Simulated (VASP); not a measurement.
A run of VASP 6.6.1:

File INCAR:

```
  ALGO = Normal
  DIPOL = 0.5 0.5 0.312
  EDIFF = 1E-7
  EDIFFG = -0.005
  ENCUT = 700
  GGA = CA
  GGA_COMPAT = False
  IBRION = 2
  IDIPOL = 3
  ISIF = 3
  ISMEAR = -1
  LASPH = True
  LATTICE_CONSTRAINTS = .TRUE. .TRUE. .FALSE.
  LCHARG = False
  LDIPOL = True
  LREAL = False
  LWAVE = False
  NELM = 120
  NELMDL = -8
  NELMIN = 4
  NSW = 80
  PREC = Accurate
  SIGMA = 0.02
```

File KPOINTS:

```
k-points
0
Gamma
  12 12 1
```

File POSCAR:

```
CrO2
1.0
    2.6201596038      0.0000000000      0.0000000000
   -1.3100798019      2.2691247789      0.0000000000
    0.0000000000      0.0000000000     28.8147732808
Cr O
1 2
Direct
    0.3333333333      0.6666666667      0.3123397818
    0.6666666667      0.3333333333      0.3524670742
    0.6666666667      0.3333333333      0.2722124894
```

Potentials or basis: VASP PAW LDA potentials, release 64 (Cr_pv, O).

Command:

```sh
$ cat potpaw_LDA.64/Cr_pv/POTCAR potpaw_LDA.64/O/POTCAR > POTCAR
$ mpirun -np 1 vasp_std > vasp.out
```

Hardware: 1 thread of Intel(R) Xeon(R) 6975P-C (Granite Rapids), on a shared host.

Problem. How long does it take, and how much memory?

Solution. Run time: 4.6 min on 1 thread of Intel(R) Xeon(R) 6975P-C (Granite Rapids), with other jobs on the host, peak memory 0.36 GiB. Counts: scf iterations 106, k points 19, ion steps 9.
